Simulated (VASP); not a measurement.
Input of a VASP 6.6.1 run:

Contents of POSCAR:

```
Pb
1.0
    0.0000000000      2.4698000000      2.4698000000
    2.4698000000      0.0000000000      2.4698000000
    2.4698000000      2.4698000000      0.0000000000
Pb
1
Direct
    0.0000000000      0.0000000000      0.0000000000
```

Contents of INCAR.step1:

```
SYSTEM = Pb
PREC = Accurate
ENCUT = 550
ISMEAR = 0
SIGMA = 0.1
LREAL = .False.
LASPH = .True.
NELM = 120
NBANDS = 13
GGA = PE
ALGO = Normal
EDIFF = 1E-5
LWAVE = .True.
LCHARG = .False.
GGA_COMPAT = .False.
```

INCAR.step2

```
SYSTEM = Pb
PREC = Accurate
ENCUT = 550
EDIFF = 1E-6
ISMEAR = 0
SIGMA = 0.1
LREAL = .False.
LASPH = .True.
NELM = 120
ALGO = Normal
ISIF = 2
LWAVE = .False.
LCHARG = .False.
METAGGA = R2SCAN
LMIXTAU = .True.
NBANDS = 13
ISTART = 1
GGA_COMPAT = .False.
```

Contents of KPOINTS:

```
Automatic mesh
0
Gamma
  6 6 6
  0 0 0
```

Potentials or basis: VASP PAW PBE potentials, release 64 (Pb_d).

The run is started by

```bash
$ cat potpaw_PBE.64/Pb_d/POTCAR > POTCAR
$ cp INCAR.step1 INCAR
$ mpirun -np 1 vasp_std > vasp.out
$ cp INCAR.step2 INCAR
$ mpirun -np 1 vasp_std > vasp.out
```

(1) What does it give for the band gap on the k mesh?

(2) Predict the pressure.

Answers

(1) zero (bands 7 and 8 overlap by 9.46 eV).

(2) 2.5 GPa.

Caveat: the k points lie up to 0.37 Å⁻¹ apart, too coarse for converged energies and pressures of a metal; the PAW data sets were made with another functional, which shifts forces and pressure a little; spin-orbit coupling is left out, which moves the levels of the heavy elements.

Timing: the r2SCAN single point behind this took 56 s (wall time) on one MPI rank of Intel Xeon 8481C. The host was shared with other jobs.
